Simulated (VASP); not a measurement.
# Ni (Im-3m) in VASP: further runs, part 2 of 2

VASP 6.6.1.

### Step 3. Single point, PBEsol

The input, INCAR:

```
ALGO = Normal
EDIFF = 1E-6
ENCUT = 520
GGA = PS
ISIF = 2
ISMEAR = -1
LASPH = True
LCHARG = False
LREAL = False
LWAVE = False
NBANDS = 11
NELM = 60
PREC = Accurate
SIGMA = 0.05
```

The input, KPOINTS:

```
k-points
0
Gamma
  13 13 13
```

The input, POSCAR:

```
Ni
1.0
   -1.3837154700      1.3837154700      1.3837154700
    1.3837154700     -1.3837154700      1.3837154700
    1.3837154700      1.3837154700     -1.3837154700
Ni
1
Direct
    0.0000000000      0.0000000000      0.0000000000
```

Potentials or basis: VASP PAW PBE potentials, release 64 (Ni).

Started as:

```sh
$ cat potpaw_PBE.64/Ni/POTCAR > POTCAR
$ mpirun -np 1 vasp_std > vasp.out
```

OUTCAR:

```text
EDIFF = 1E-6
   ENCUT = 520
   GGA = PS
   ISIF = 2
   ISMEAR = -1
   LASPH = True
   LREAL = False
   NELM = 60
   PREC = Accurate

 ion  position               nearest neighbor table
   1  0.000  0.000  0.000-

  LATTYP: Found a body centered cubic cell.
 ALAT       =     2.7674309400

  Lattice vectors:

 A1 = (  -1.3837154700,   1.3837154700,   1.3837154700)
 A2 = (   1.3837154700,  -1.3837154700,   1.3837154700)
 A3 = (   1.3837154700,   1.3837154700,  -1.3837154700)

Analysis of symmetry for initial positions (statically):
=====================================================================
 Subroutine PRICEL returns:
 Original cell was already a primitive cell.

 Routine SETGRP: Setting up the symmetry group for a
 body centered cubic supercell.

 Subroutine GETGRP returns: Found 48 space group operations
 (whereof 48 operations were pure point group operations)
 out of a pool of 48 trial point group operations.

The static configuration has the point symmetry O_h .

Analysis of symmetry for dynamics (positions and initial velocities):
=====================================================================
 Subroutine PRICEL returns:
 Original cell was already a primitive cell.

 Routine SETGRP: Setting up the symmetry group for a
 body centered cubic supercell.

 Subroutine GETGRP returns: Found 48 space group operations
 (whereof 48 operations were pure point group operations)
 out of a pool of 48 trial point group operations.

The dynamic configuration has the point symmetry O_h .

 Subroutine INISYM returns: Found 48 space group operations
 (whereof 48 operations are pure point group operations),
 and found     1 'primitive' translations

----------------------------------------------------------------------------------------
[... 107 lines left out ...]
   EFERMI_NEDOS =   21; number of points for ismear=-14 and -15
   IALGO  =     38    algorithm
   IMIX   =      4    mixing-type and parameters
     AMIX     =   0.40;   BMIX     =  1.00
     AMIX_MAG =   1.60;   BMIX_MAG =  1.00
  volume/ion in A,a.u.               =      10.60        71.51
  Fermi-wavevector in a.u.,A,eV,Ry     =   1.605738  3.034405 35.081190  2.578395
  Thomas-Fermi vector in A             =   2.702037
   LORBIT       =      0    0 simple, 1 ext, 2 COOP (PROOUT), +10 PAW based schemes
   GGA     = PS    functional components
   LHFCALC =     F    Hartree Fock is set to
   AEXX    =    0.0000 exact exchange contribution
   IVDW    =     0    specifies the selected vdW correction
   LEPSILON=     F    determine dielectric tensor
   LRPA    =     F    only Hartree local field effects (RPA)
 non-spin polarized calculation
  energy-cutoff  :      520.00
  volume of cell :       10.60
 maximum number of plane-waves:       321
 NGX is ok and might be reduce to    18
   NGX =  9   NGY =  9   NGZ =  9

 number of electron      10.0000004 magnetization

 Free energy of the ion-electron system (eV)
  ---------------------------------------------------
  ext. energy  EPLUGINS =         0.00000000
  ---------------------------------------------------
  free energy    TOTEN  =        -6.02842130 eV

  energy without entropy =       -6.01191210  energy(sigma->0) =       -6.02016670

 E-fermi :   9.3814     XC(G=0): -13.5875

 val. band max:        9.3593407717   @ k =  -0.3846   0.3846   0.1538
 cond. band min:       9.3838238231   @ k =   0.4615   0.0000   0.0000
 fundamental gap:      0.0244830514
 Fermi energy:         9.3813743523

 k-point     1 :       0.0000    0.0000    0.0000
  band No.  band energies     occupation
      1       0.3198      2.00000
      2       7.3945      2.00000
      3       7.3945      2.00000
      4       7.3945      2.00000
      5       8.8016      1.99998
      6       8.8016      1.99998
      7      36.1058      0.00000
      8      36.1058      0.00000
      9      36.1058      0.00000
     10      41.1889      0.00000
     11      41.1889      0.00000
[... 309 lines left out ...]
 k-point    24 :       0.2308    0.0769    0.0769
  band No.  band energies     occupation
      1       4.0857      2.00000
      2       6.6393      2.00000
      3       6.9334      2.00000
      4       8.6888      2.00000
      5       8.8880      1.99990
      6       9.5194      0.11894
      7      22.8486      0.00000
      8      27.4457      0.00000
      9      28.8841      0.00000
     10      37.6575      0.00000
     11      41.3366      0.00000

 [... further k-points ...]
[... 5 lines left out ...]
  --------------------------------------------------------------------------------------
  -------------------------------------------------------------------------------------
  Total       -0.2821120     -0.2821120     -0.2821120     -0.0000000     -0.0000000      0.0000000
  in kB      -42.6512438    -42.6512438    -42.6512438     -0.0000000     -0.0000000      0.0000000
  external PRESSURE =     -42.6512438 kB  Pullay stress =       0.0000000 kB

 VOLUME and BASIS-vectors are now :
 -----------------------------------------------------------------------------
  energy-cutoff  :      520.00
  volume of cell :       10.60
      direct lattice vectors                 reciprocal lattice vectors
    -1.383715470  1.383715470  1.383715470     0.000000000  0.361345964  0.361345964
     1.383715470 -1.383715470  1.383715470     0.361345964  0.000000000  0.361345964
     1.383715470  1.383715470 -1.383715470     0.361345964  0.361345964  0.000000000

 POSITION                                       TOTAL-FORCE (eV/Angst)
 -----------------------------------------------------------------------------------
      0.00000      0.00000      0.00000        -0.000000      0.000000      0.000000
 -----------------------------------------------------------------------------------
    total drift:                                0.000000      0.000000      0.000000

  FREE ENERGIE OF THE ION-ELECTRON SYSTEM (eV)
  ---------------------------------------------------
  free  energy   TOTEN  =        -6.0284213005 eV

  energy  without entropy=       -6.0119120957  energy(sigma->0) =       -6.02016670
```

It took 17 s on 1 thread of Intel Xeon 8259CL, shared host; peak memory 0.12 GiB.

Results:

```yaml
Free_energy: -6.0284 eV
Pressure: -4.3 GPa
Band_gap_on_the_k_mesh: zero (band 5 reaches 9.72 eV, above the bottom of band 6 at 8.73 eV)
```

Levels at points of the mesh, in eV from the Fermi level:
```csv
k point,band 2,band 3,band 4,band 5,band 6,band 7,band 8,band 9
"(0.00, 0.00, 0.00)",-1.99,-1.99,-1.99,-0.58,-0.58,26.72,26.72,26.72
```

Caveat: the PAW data sets were made with another functional, which shifts forces and pressure a little; the run has no spin polarisation.

### Step 4. Single point, PBEsol, collinear spin, ferromagnetic start

The input, INCAR:

```
SYSTEM = Ni
PREC = Accurate
ENCUT = 520
EDIFF = 1E-7
ISMEAR = -1
SIGMA = 0.05
LREAL = .False.
LASPH = .True.
NELM = 150
ALGO = Fast
ISIF = 2
LWAVE = .False.
LCHARG = .False.
ISPIN = 2
MAGMOM = 0.83
LORBIT = 11
LMAXMIX = 4
GGA = PS
NBANDS = 15
```

The input, KPOINTS:

```
regular mesh
0
Gamma
  13 13 13
  0 0 0
```

POSCAR is that of step 3.

Potentials or basis: VASP PAW PBE potentials, release 64 (Ni).

Started as:

```sh
$ cat potpaw_PBE.64/Ni/POTCAR > POTCAR
$ mpirun -np 1 vasp_std > vasp.out
```

OUTCAR:

```text
SYSTEM = Ni
   PREC = Accurate
   ENCUT = 520
   EDIFF = 1E-7
   ISMEAR = -1
   LREAL = .False.
   LASPH = .True.
   NELM = 150
   ISIF = 2
   ISPIN = 2
   LORBIT = 11
   GGA = PS

 ion  position               nearest neighbor table
   1  0.000  0.000  0.000-

  LATTYP: Found a body centered cubic cell.
 ALAT       =     2.7674309400

  Lattice vectors:

 A1 = (  -1.3837154700,   1.3837154700,   1.3837154700)
 A2 = (   1.3837154700,  -1.3837154700,   1.3837154700)
 A3 = (   1.3837154700,   1.3837154700,  -1.3837154700)

Analysis of symmetry for initial positions (statically):
=====================================================================
 Subroutine PRICEL returns:
 Original cell was already a primitive cell.

 Routine SETGRP: Setting up the symmetry group for a
 body centered cubic supercell.

 Subroutine GETGRP returns: Found 48 space group operations
 (whereof 48 operations were pure point group operations)
 out of a pool of 48 trial point group operations.

The static configuration has the point symmetry O_h .

Analysis of symmetry for dynamics (positions and initial velocities):
=====================================================================
 Subroutine PRICEL returns:
 Original cell was already a primitive cell.

 Routine SETGRP: Setting up the symmetry group for a
 body centered cubic supercell.

 Subroutine GETGRP returns: Found 48 space group operations
 (whereof 48 operations were pure point group operations)
 out of a pool of 48 trial point group operations.

The dynamic configuration has the point symmetry O_h .

Analysis of structural, dynamic, and magnetic symmetry:
=====================================================================
 Subroutine PRICEL returns:
 Original cell was already a primitive cell.

 Routine SETGRP: Setting up the symmetry group for a
 body centered cubic supercell.

 Subroutine GETGRP returns: Found 48 space group operations
 (whereof 48 operations were pure point group operations)
 out of a pool of 48 trial point group operations.

The overall configuration has the point symmetry O_h .

 Subroutine INISYM returns: Found 48 space group operations
 (whereof 48 operations are pure point group operations),
 and found     1 'primitive' translations

----------------------------------------------------------------------------------------

                                     Primitive cell

  volume of cell :      10.5974

  direct lattice vectors                    reciprocal lattice vectors
    -1.383715470  1.383715470  1.383715470     0.000000000  0.361345964  0.361345964
     1.383715470 -1.383715470  1.383715470     0.361345964  0.000000000  0.361345964
     1.383715470  1.383715470 -1.383715470     0.361345964  0.361345964  0.000000000

  length of vectors
     2.396665497  2.396665497  2.396665497     0.511020363  0.511020363  0.511020363

  position of ions in fractional coordinates (direct lattice)
     0.000000000  0.000000000  0.000000000

  ion indices of the primitive-cell ions
   primitive index   ion index
                 1           1

----------------------------------------------------------------------------------------

 KPOINTS: regular mesh

Automatic generation of k-mesh.
 Grid dimensions read from file:
 generate k-points for:   13   13   13

 Generating k-lattice:

[... 72 lines left out ...]
   NELECT =      10.0000    total number of electrons
   NUPDOWN=      -1.0000    fix difference up-down
   EMIN   =  10.00;   EMAX   =-10.00  energy-range for DOS
   EFERMI =   0.00;   METHOD = LEGACY
   ISMEAR =    -1;   SIGMA  =   0.05  broadening in eV -4-tet -1-fermi 0-gaus
   EFERMI_NEDOS =   21; number of points for ismear=-14 and -15
   IALGO  =     68    algorithm
   IMIX   =      4    mixing-type and parameters
     AMIX     =   0.40;   BMIX     =  1.00
     AMIX_MAG =   1.60;   BMIX_MAG =  1.00
  volume/ion in A,a.u.               =      10.60        71.51
  Fermi-wavevector in a.u.,A,eV,Ry     =   1.605738  3.034405 35.081190  2.578395
  Thomas-Fermi vector in A             =   2.702037
   LORBIT       =     11    0 simple, 1 ext, 2 COOP (PROOUT), +10 PAW based schemes
   GGA     = PS    functional components
   LHFCALC =     F    Hartree Fock is set to
   AEXX    =    0.0000 exact exchange contribution
   IVDW    =     0    specifies the selected vdW correction
   LEPSILON=     F    determine dielectric tensor
   LRPA    =     F    only Hartree local field effects (RPA)
 spin polarized calculation
 RMM-DIIS sequential band-by-band and
  energy-cutoff  :      520.00
  volume of cell :       10.60
 maximum number of plane-waves:       321
 NGX is ok and might be reduce to    18
   NGX =  9   NGY =  9   NGZ =  9

 number of electron      10.0000004 magnetization       0.5794305

 Free energy of the ion-electron system (eV)
  ---------------------------------------------------
  ext. energy  EPLUGINS =         0.00000000
  ---------------------------------------------------
  free energy    TOTEN  =        -6.03839074 eV

  energy without entropy =       -6.02316721  energy(sigma->0) =       -6.03077898

 E-fermi :   9.4193     XC(G=0): -13.5879

 val. band max:        9.4157754757   @ k =   0.4615   0.0000   0.0000
 cond. band min:       9.4216176418   @ k =  -0.3077   0.3846   0.0769
 fundamental gap:      0.0058421660
 Fermi energy:         9.4193272295

 spin component 1

 k-point     1 :       0.0000    0.0000    0.0000
  band No.  band energies     occupation
      1       0.3133      1.00000
      2       7.0644      1.00000
      3       7.0644      1.00000
      4       7.0644      1.00000
      5       8.5217      1.00000
      6       8.5217      1.00000
      7      36.1381      0.00000
      8      36.1381      0.00000
      9      36.1381      0.00000
     10      41.2001      0.00000
     11      41.2001      0.00000
     12      42.4110      0.00000
     13      42.4110      0.00000
     14      42.4110      0.00000
[... 403 lines left out ...]
      4       8.3954      1.00000
      5       8.6025      1.00000
      6       9.1876      0.99039
      7      22.7649      0.00000
      8      27.4060      0.00000
      9      28.8136      0.00000
     10      37.6536      0.00000
     11      41.2830      0.00000
     12      44.0094      0.00000
     13      46.0020      0.00000
     14      49.5628      0.00000
     15      52.5823      0.00000

 [... further k-points ...]

 spin component 2

 k-point     1 :       0.0000    0.0000    0.0000
  band No.  band energies     occupation
      1       0.3291      1.00000
      2       7.7303      1.00000
      3       7.7303      1.00000
      4       7.7303      1.00000
      5       9.0583      0.99927
      6       9.0583      0.99927
      7      36.0768      0.00000
      8      36.0768      0.00000
      9      36.0768      0.00000
     10      41.1727      0.00000
     11      41.1727      0.00000
     12      42.6046      0.00000
     13      42.6046      0.00000
     14      42.6046      0.00000
[... 403 lines left out ...]
      4       8.9664      0.99988
      5       9.1513      0.99532
      6       9.8609      0.00015
      7      22.9365      0.00000
      8      27.4882      0.00000
      9      28.9586      0.00000
     10      37.6656      0.00000
     11      41.3909      0.00000
     12      44.0479      0.00000
     13      46.0628      0.00000
     14      49.6475      0.00000
     15      52.6934      0.00000

 [... further k-points ...]

------------------------ aborting loop because EDIFF is reached ----------------------------------------

  FORCE on cell =-STRESS in cart. coord.  units (eV):
  Direction    XX          YY          ZZ          XY          YZ          ZX
  --------------------------------------------------------------------------------------
  -------------------------------------------------------------------------------------
  Total       -0.1650358     -0.1650358     -0.1650358      0.0000000     -0.0000000      0.0000000
  in kB      -24.9510302    -24.9510302    -24.9510302      0.0000000     -0.0000000      0.0000000
  external PRESSURE =     -24.9510302 kB  Pullay stress =       0.0000000 kB

 VOLUME and BASIS-vectors are now :
 -----------------------------------------------------------------------------
  energy-cutoff  :      520.00
  volume of cell :       10.60
      direct lattice vectors                 reciprocal lattice vectors
    -1.383715470  1.383715470  1.383715470     0.000000000  0.361345964  0.361345964
     1.383715470 -1.383715470  1.383715470     0.361345964  0.000000000  0.361345964
     1.383715470  1.383715470 -1.383715470     0.361345964  0.361345964  0.000000000

 POSITION                                       TOTAL-FORCE (eV/Angst)
 -----------------------------------------------------------------------------------
      0.00000      0.00000      0.00000         0.000000      0.000000      0.000000
 -----------------------------------------------------------------------------------
    total drift:                                0.000000      0.000000      0.000000

  FREE ENERGIE OF THE ION-ELECTRON SYSTEM (eV)
  ---------------------------------------------------
  free  energy   TOTEN  =        -6.0383907440 eV

  energy  without entropy=       -6.0231672107  energy(sigma->0) =       -6.03077898

 total charge

# of ion       s       p       d       tot
------------------------------------------
    1        0.506   0.519   8.340   9.365

 magnetization (x)

# of ion       s       p       d       tot
------------------------------------------
    1       -0.003  -0.014   0.600   0.583
```

OSZICAR:

```text
N       E                     dE             d eps       ncg     rms          rms(c)
DAV:   1     0.338326391304E+02    0.33833E+02   -0.41902E+03  5261   0.874E+02
DAV:   2    -0.566930160340E+01   -0.39502E+02   -0.36780E+02  5761   0.166E+02
DAV:   3    -0.717458716287E+01   -0.15053E+01   -0.14803E+01  6153   0.312E+01
DAV:   4    -0.718352864006E+01   -0.89415E-02   -0.89398E-02  6111   0.232E+00
DAV:   5    -0.718362919681E+01   -0.10056E-03   -0.10056E-03  6375   0.219E-01    0.106E+01
RMM:   6    -0.636370538528E+01    0.81992E+00   -0.17581E+00  6764   0.139E+01    0.606E+00
RMM:   7    -0.606513592148E+01    0.29857E+00   -0.19745E-01  6657   0.458E+00    0.216E+00
RMM:   8    -0.604124911299E+01    0.23887E-01   -0.38675E-03  7614   0.387E-01    0.948E-01
RMM:   9    -0.603901512787E+01    0.22340E-02   -0.55353E-04  7399   0.206E-01    0.246E-01
RMM:  10    -0.603840209906E+01    0.61303E-03   -0.27375E-04  7122   0.176E-01    0.404E-02
RMM:  11    -0.603838918031E+01    0.12919E-04   -0.51220E-05  7551   0.487E-02    0.183E-02
RMM:  12    -0.603839053358E+01   -0.13533E-05   -0.10002E-05  7483   0.233E-02    0.637E-03
RMM:  13    -0.603839070288E+01   -0.16930E-06   -0.16252E-06  7542   0.790E-03    0.344E-03
RMM:  14    -0.603839074404E+01   -0.41161E-07   -0.22956E-07  5798   0.290E-03
   1 F= -.60383907E+01 E0= -.60307790E+01  d E =-.152235E-01  mag=     0.5794
```

Wall time 63 s (1 thread of Intel Xeon 8259CL, shared host); peak memory 0.14 GiB.

What came out:

| Item | Value |
| --- | --- |
| Free energy | -6.0384 eV |
| Pressure | -2.5 GPa |
| Net moment | 0.58 μB per cell |
| Site moments | Ni +0.58 μB |
| Valence electrons inside the program's atomic spheres | Ni 9.37 |

Levels at points of the mesh, in eV from the Fermi level:
Spin up:
```
           k point  band 2  band 3  band 4  band 5  band 6  band 7  band 8  band 9
(0.00, 0.00, 0.00)   -2.35   -2.35   -2.35   -0.90   -0.90   26.72   26.72   26.72
```
Spin down:
```csv
k point,band 2,band 3,band 4,band 5,band 6,band 7,band 8,band 9
"(0.00, 0.00, 0.00)",-1.69,-1.69,-1.69,-0.36,-0.36,26.66,26.66,26.66
```

Caveat: the PAW data sets were made with another functional, which shifts forces and pressure a little.

### Step 5. Overview

| level | spin | k mesh | gap on the mesh (eV) | pressure (GPa) | moment (μB) |
| --- | --- | --- | --- | --- | --- |
| r2SCAN | collinear, ferromagnetic start | 8 × 8 × 8 | none | 0.2 | 0.59 |
| PBEsol | off | 13 × 13 × 13 | none | -4.3 | - |
| PBEsol | collinear, ferromagnetic start | 13 × 13 × 13 | none | -2.5 | 0.58 |

Alike in all rows: task single point; potentials or basis VASP PAW PBE potentials, release 64 (Ni); cell as given; cutoff (eV) 520; smearing fermi-dirac 0.05 eV.

Caveats: some runs use coarse meshes; the PAW data sets were made with another functional, which shifts forces and pressure a little.

Total energies depend on the potentials used, so only differences within one code and one set of settings carry meaning.
